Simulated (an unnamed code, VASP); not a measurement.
## Two plane-wave programs on MnO

The input POSCAR:

```
MnO
1.0
    3.3717000000      0.0000000000      0.0000000000
   -1.6858500000      2.9199778539      0.0000000000
    0.0000000000      0.0000000000      5.3855000000
Mn O
2 2
Direct
    0.6666666667      0.3333333333      0.5109600000
    0.3333333333      0.6666666667      0.0109600000
    0.6666666667      0.3333333333      0.8754700000
    0.3333333333      0.6666666667      0.3754700000
```

The input INCAR.step1:

```
SYSTEM = MnO
PREC = Accurate
ENCUT = 520
EDIFF = 1E-5
ISMEAR = -1
SIGMA = 0.05
LREAL = .FALSE.
LASPH = .TRUE.
NELM = 150
ALGO = Normal
ISIF = 2
LWAVE = .TRUE.
LCHARG = .FALSE.
ISPIN = 2
MAGMOM = 4 4 0 0
LORBIT = 11
LMAXMIX = 4
GGA = PE
NBANDS = 31
KPAR = 2
```

Contents of INCAR.step2:

```
SYSTEM = MnO
PREC = Accurate
ENCUT = 520
EDIFF = 1E-6
ISMEAR = -1
SIGMA = 0.05
LREAL = .FALSE.
LASPH = .TRUE.
NELM = 150
ALGO = Normal
ISIF = 2
LWAVE = .FALSE.
LCHARG = .FALSE.
ISPIN = 2
MAGMOM = 4 4 0 0
LORBIT = 11
LMAXMIX = 4
METAGGA = R2SCAN
LHFCALC = .TRUE.
AEXX = 0.5
LMIXTAU = .TRUE.
PRECFOCK = Normal
ISTART = 1
NBANDS = 31
KPAR = 2
```

File KPOINTS:

```
regular mesh
0
G
  5 5 3
  0 0 0
```

input.yaml

```yaml
crystal:
  lattice:
    - [3.3717, 0.0, 0.0]
    - [-1.68585, 2.9199778539, 0.0]
    - [0.0, 0.0, 5.3855]
  atoms:
    - { symbol: Mn, position: [0.6666666667, 0.3333333333, 0.51096], spin: 4.0 }
    - { symbol: Mn, position: [0.3333333333, 0.6666666667, 0.01096], spin: 4.0 }
    - { symbol: O, position: [0.6666666667, 0.3333333333, 0.87547] }
    - { symbol: O, position: [0.3333333333, 0.6666666667, 0.37547] }
hamiltonian:
  xc: { exchange: r2scan, correlation: r2scan, exx: { coeff: 0.5 } }
  pseudopotentials: { kind: paw }
magnetization:
  spin_polarized: true
kpoints:
  mp_grid: { grid: [5, 5, 3] }
scf:
  occupations: { method: fermi_dirac, width: 0.05 }
output:
  forces: true
  stress: true
  eigenvalues: true
  write_density: true
  write_potential: true
  elf: true
  volumetric_format: npy
```

Alike in both runs: task single point; functional r2SCAN-based global hybrid with a share of 0.5 of exact exchange; k mesh 5 × 5 × 3; occupations fermi-dirac, width 0.05 eV; collinear spin.

```csv
,VASP,unnamed code
version,VASP 6.6.1,unnamed code
potentials or method,"VASP PAW PBE potentials, release 64 (Mn_pv, O)",unnamed-code PAW
plane-wave cutoff (eV),520,500
valence electrons in the cell,38,42
```

VASP gave:

```
gap on the k mesh at the Fermi level (eV)                     : 4.00
least direct gap on the mesh (eV)                             : 4.00
pressure (GPa)                                                : 4.2
traceless stress, the component that is largest in VASP (GPa) : 6.39
rms of the force components (eV/Å)                            : 0.550
net moment per atom (μB)                                      : 2.50
size of the moment on the site where the two differ most (μB) : 4.62
```

Question: Estimate the unnamed code's values.

Answer: gap on the k mesh at the Fermi level (eV): 4.00; least direct gap on the mesh (eV): 4.00; pressure (GPa): 3.3; traceless stress, the component that is largest in VASP (GPa): 6.02; rms of the force components (eV/Å): 0.531; net moment per atom (μB): 2.50; size of the moment on the site where the two differ most (μB): 4.09.

VASP's potentials were made for PBE, not for r2SCAN-based global hybrid. Site moments also hang on the region over which each program counts them. Atom by atom the forces differ by 0.019 eV/Å (rms over components). VASP's potentials hold 38 valence electrons a cell and the unnamed code's 42, so a difference there can come from the potentials and not from the codes.

The k mesh is coarse, so the values compare programs but aren't converged. Noted on the unnamed code's run: the magnetic or orbital state may not be the lowest; odd divisions of the mesh miss points on the zone boundary, where band edges often lie, so the gap on the mesh can be too wide.

Time and hardware:

|  | VASP | unnamed code |
| --- | --- | --- |
| wall time | not given | 105 s |
| run on | 2 cores (one MPI rank each) | 2 threads |
| processor | Intel Xeon Platinum 8259CL (Skylake/Cascade Lake) | AMD EPYC 7R43 (Zen 3) |
| launch command | `mpirun -np 2 vasp_std > vasp.out` | `dft run input.yaml --threads 2 --pin off --max-ram 5632MiB --backend cpu --events-out ev --progress --plain --runs-dir out` |

Each time is that of a single run on a shared host, so it is rough. A time includes anything else that the run computed. The unnamed code was a development build. These times show the scale of the cost.
